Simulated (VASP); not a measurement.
# Bi (P2_1/m) in VASP: single point with PBE+D3(BJ)

Aim: the single point of Bi with PBE+D3(BJ).

All numbers are computed with VASP 6.6.1; they aren't measurements. Logs are shortened: lines on timing, memory, paths and dates and some standing lists are left out, and cuts for length are marked.

## 1. The cell of the first run

The structure is monoclinic, space group P2_1/m (No. 11). The conventional cell has a = 4.658 Å, b = 4.526 Å, c = 6.521 Å, α = 90.00°, β = 93.04°, γ = 90.00°. Bi (site symmetry m) has 6 Bi at 3.24 to 3.26 Å within 4.3 Å. Within 4.3 Å of Bi (site symmetry m) lie 6 Bi at 3.24 to 3.26 Å.

## 2. Single point, PBE+D3(BJ)

INCAR reads:

```
SYSTEM = Bi
PREC     = Accurate       ! precision mode
ENCUT    = 500            ! plane-wave cutoff, eV
EDIFF    = 1E-6           ! SCF threshold, eV
ISMEAR   = 0              ! smearing method
SIGMA    = 0.1            ! smearing width, eV
LREAL    = .False.        ! projectors in reciprocal space
LASPH    = .True.         ! aspherical terms in the spheres
NELM     = 120            ! most SCF steps
ALGO     = Normal         ! electronic algorithm
ISIF     = 2              ! what is computed and relaxed
LWAVE    = .False.        ! write WAVECAR
LCHARG   = .False.        ! write CHGCAR
GGA      = PE             ! functional
IVDW     = 12             ! dispersion correction
NBANDS   = 38             ! bands
GGA_COMPAT= .False.
```

KPOINTS reads:

```
Automatic mesh
0
Gamma
  4 4 4
  0 0 0
```

POSCAR reads:

```
Bi
1.0
    4.6584121839      0.0000000000      0.0000000000
    0.0000000000      4.5263885800      0.0000000000
   -0.3459734563      0.0000000000      6.5119480672
Bi
4
Direct
    0.7501123100      0.7500000000      0.7511196700
    0.2498876900      0.2500000000      0.2488803300
    0.7486250800      0.7500000000      0.2512666200
    0.2513749200      0.2500000000      0.7487333800
```

Potentials or basis: VASP PAW PBE potentials, release 64 (Bi_d).

The run is started by

```
$ cat potpaw_PBE.64/Bi_d/POTCAR > POTCAR
$ mpirun -np 1 vasp_std > vasp.out
```

OUTCAR:

```text
SYSTEM = Bi
   PREC = Accurate
   ENCUT = 500
   EDIFF = 1E-6
   ISMEAR = 0
   LREAL = .False.
   LASPH = .True.
   NELM = 120
   ISIF = 2
   GGA = PE
   IVDW = 12
 IVDW          = 12

 ion  position               nearest neighbor table
   1  0.750  0.750  0.751-   4 3.24   4 3.24   4 3.25   4 3.25   3 3.26   3 3.26
   2  0.250  0.250  0.249-   3 3.24   3 3.24   3 3.25   3 3.25   4 3.26   4 3.26
   3  0.749  0.750  0.251-   2 3.24   2 3.24   2 3.25   2 3.25   1 3.26   1 3.26
   4  0.251  0.250  0.749-   1 3.24   1 3.24   1 3.25   1 3.25   2 3.26   2 3.26

  LATTYP: Found a simple monoclinic cell.
 ALAT       =     4.6584121839
 B/A-ratio  =     0.9716590978
 C/A-ratio  =     1.3998615729
 COS(beta)  =    -0.0530542006

  Lattice vectors:

 A1 = (   4.6584121839,   0.0000000000,   0.0000000000)
 A2 = (   0.0000000000,   4.5263885800,   0.0000000000)
 A3 = (  -0.3459734563,   0.0000000000,   6.5119480672)

Analysis of symmetry for initial positions (statically):
=====================================================================
 Subroutine PRICEL returns:
 Original cell was already a primitive cell.

 Routine SETGRP: Setting up the symmetry group for a
 simple monoclinic supercell.

 Subroutine GETGRP returns: Found  4 space group operations
 (whereof  2 operations were pure point group operations)
 out of a pool of  4 trial point group operations.

The static configuration has the point symmetry S_2 .
 The point group associated with its full space group is C_2h.

Analysis of symmetry for dynamics (positions and initial velocities):
=====================================================================
 Subroutine PRICEL returns:
 Original cell was already a primitive cell.

 Routine SETGRP: Setting up the symmetry group for a
 simple monoclinic supercell.

 Subroutine GETGRP returns: Found  4 space group operations
 (whereof  2 operations were pure point group operations)
 out of a pool of  4 trial point group operations.

The dynamic configuration has the point symmetry S_2 .
 The point group associated with its full space group is C_2h.

 Subroutine INISYM returns: Found  4 space group operations
 (whereof  2 operations are pure point group operations),
 and found     1 'primitive' translations

----------------------------------------------------------------------------------------

                                     Primitive cell

  volume of cell :     137.3095

  direct lattice vectors                    reciprocal lattice vectors
     4.658412184  0.000000000  0.000000000     0.214665418  0.000000000  0.011404965
     0.000000000  4.526388580  0.000000000     0.000000000  0.220926680  0.000000000
    -0.345973456  0.000000000  6.511948067     0.000000000  0.000000000  0.153563878
[... 94 lines left out ...]
   ISIF   =      2    stress and relaxation
   ISYM   =      2    0-nonsym 1-usesym 2-fastsym
   POTIM  = 0.5000    time-step for ionic-motion
   TEBEG  =    0.0;   TEEND  =   0.0 temperature during run
   PSTRESS=    0.0 pullay stress
   NELECT =      60.0000    total number of electrons
   NUPDOWN=      -1.0000    fix difference up-down
   EMIN   =  10.00;   EMAX   =-10.00  energy-range for DOS
   EFERMI =   0.00;   METHOD = LEGACY
   ISMEAR =     0;   SIGMA  =   0.10  broadening in eV -4-tet -1-fermi 0-gaus
   EFERMI_NEDOS =   21; number of points for ismear=-14 and -15
   IALGO  =     38    algorithm
   IMIX   =      4    mixing-type and parameters
     AMIX     =   0.40;   BMIX     =  1.00
     AMIX_MAG =   1.60;   BMIX_MAG =  1.00
  volume/ion in A,a.u.               =      34.33       231.65
  Fermi-wavevector in a.u.,A,eV,Ry     =   1.242296  2.347599 20.997856  1.543299
  Thomas-Fermi vector in A             =   2.376656
   LORBIT       =      0    0 simple, 1 ext, 2 COOP (PROOUT), +10 PAW based schemes
   GGA     = PE    functional components
   LHFCALC =     F    Hartree Fock is set to
   AEXX    =    0.0000 exact exchange contribution
   IVDW    =    12    specifies the selected vdW correction
   LEPSILON=     F    determine dielectric tensor
   LRPA    =     F    only Hartree local field effects (RPA)
 non-spin polarized calculation
 Gauss-broadening in eV      SIGMA  =   0.10
  energy-cutoff  :      500.00
  volume of cell :      137.31
 maximum number of plane-waves:      3524
 NGX is ok and might be reduce to    36

 number of electron      60.0000001 magnetization

 Free energy of the ion-electron system (eV)
  ---------------------------------------------------
  ext. energy  EPLUGINS =         0.00000000
  ---------------------------------------------------
  free energy    TOTEN  =       -15.33869236 eV

  energy without entropy =      -15.32453655  energy(sigma->0) =      -15.33161445

 E-fermi :   6.5309     XC(G=0):  -9.6943

 val. band max:        6.5031809154   @ k =   0.5000   0.0000   0.5000
 cond. band min:       6.5936228682   @ k =   0.2500   0.5000   0.5000
 fundamental gap:      0.0904419529
 Fermi energy:         6.5309423842

 k-point     1 :       0.0000    0.0000    0.0000
  band No.  band energies     occupation
      1     -16.3762      2.00000
      2     -16.3702      2.00000
      3     -16.3632      2.00000
      4     -16.2428      2.00000
      5     -16.2321      2.00000
      6     -16.2274      2.00000
[... 973 lines left out ...]
     37      14.6788      0.00000
     38      14.6964      0.00000

 [... further k-points ...]

------------------------ aborting loop because EDIFF is reached ----------------------------------------

 Edisp (eV)   -1.86029

 E8    (eV) :    -0.9239

  FORCE on cell =-STRESS in cart. coord.  units (eV):
  Direction    XX          YY          ZZ          XY          YZ          ZX
  --------------------------------------------------------------------------------------
  -------------------------------------------------------------------------------------
  Total      -1.49679    -0.58882    -1.29856     0.00000     0.00000    -0.04768
  in kB     -17.46504    -6.87053   -15.15211     0.00000     0.00000    -0.55634
  external pressure =      -13.16 kB  Pullay stress =        0.00 kB

 VOLUME and BASIS-vectors are now :
 -----------------------------------------------------------------------------
  energy-cutoff  :      500.00
  volume of cell :      137.31
      direct lattice vectors                 reciprocal lattice vectors
     4.658412184  0.000000000  0.000000000     0.214665418  0.000000000  0.011404965
     0.000000000  4.526388580  0.000000000     0.000000000  0.220926680  0.000000000
    -0.345973456  0.000000000  6.511948067     0.000000000  0.000000000  0.153563878

 POSITION                                       TOTAL-FORCE (eV/Angst)
 -----------------------------------------------------------------------------------
      3.23446      3.39479      4.89125        -0.001643     -0.000000     -0.000241
      1.07797      1.13160      1.62070         0.001643      0.000000      0.000241
      3.40047      3.39479      1.63624        -0.006651     -0.000000      0.012374
      0.91197      1.13160      4.87571         0.006651     -0.000000     -0.012374
 -----------------------------------------------------------------------------------
    total drift:                                0.000000      0.000000      0.000000

  FREE ENERGIE OF THE ION-ELECTRON SYSTEM (eV)
  ---------------------------------------------------
  free  energy   TOTEN  =       -17.1989830373 eV

  energy  without entropy=      -17.1848272262  energy(sigma->0) =      -17.19190513
```

OSZICAR:

```text
N       E                     dE             d eps       ncg     rms          rms(c)
DAV:   1     0.716732578521E+03    0.71673E+03   -0.30825E+04  2286   0.187E+03
DAV:   2     0.639559447284E+02   -0.65278E+03   -0.64047E+03  2280   0.535E+02
DAV:   3    -0.117001456526E+02   -0.75656E+02   -0.74321E+02  2660   0.198E+02
DAV:   4    -0.151564824604E+02   -0.34563E+01   -0.34417E+01  2550   0.447E+01
DAV:   5    -0.153341832281E+02   -0.17770E+00   -0.17767E+00  2980   0.925E+00    0.108E+00
DAV:   6    -0.153351601305E+02   -0.97690E-03   -0.55558E-02  3074   0.183E+00    0.653E-01
DAV:   7    -0.153385867366E+02   -0.34266E-02   -0.24615E-02  2898   0.149E+00    0.160E-01
DAV:   8    -0.153387980711E+02   -0.21133E-03   -0.43734E-03  2768   0.681E-01    0.400E-02
DAV:   9    -0.153386958660E+02    0.10221E-03   -0.39777E-04  2760   0.210E-01    0.940E-03
DAV:  10    -0.153386918512E+02    0.40148E-05   -0.27598E-05  3148   0.355E-02    0.178E-03
DAV:  11    -0.153386923577E+02   -0.50654E-06   -0.18459E-06  1612   0.142E-02
   1 F= -.17198983E+02 E0= -.17191905E+02  d E =-.141558E-01
```

stdout:

```text
POSCAR found type information on POSCAR Bi
 POSCAR found :  1 types and       4 ions
 scaLAPACK will be used
 LDA part: xc-table for (Slater+PW92), standard interpolation
 POSCAR, INCAR and KPOINTS ok, starting setup
 FFT: planning ... GRIDC
 FFT: planning ... GRID_SOFT
 FFT: planning ... GRID
 WAVECAR not read
 entering main loop
```

It took 1.8 min on 1 thread of Intel Xeon 8481C, shared host; peak memory 0.29 GiB.

What came out:

```
Free energy                : -17.1990 eV
Pressure                   : -1.3 GPa
Largest force              : 0.014 eV/Å
Band gap on the k mesh     : zero (bands 30 and 31 overlap by 0.34 eV)
Dispersion energy per atom : -0.465 eV
```

Forces on the atoms (eV/Å):
```
Bi  -0.002  0.000  0.000
Bi   0.002  0.000  0.000
Bi  -0.007  0.000  0.012
Bi   0.007  0.000 -0.012
```

Caveat: spin-orbit coupling is left out, which moves the levels of the heavy elements.

The gap in the log of VASP goes by the Fermi energy; the results here count the filled bands.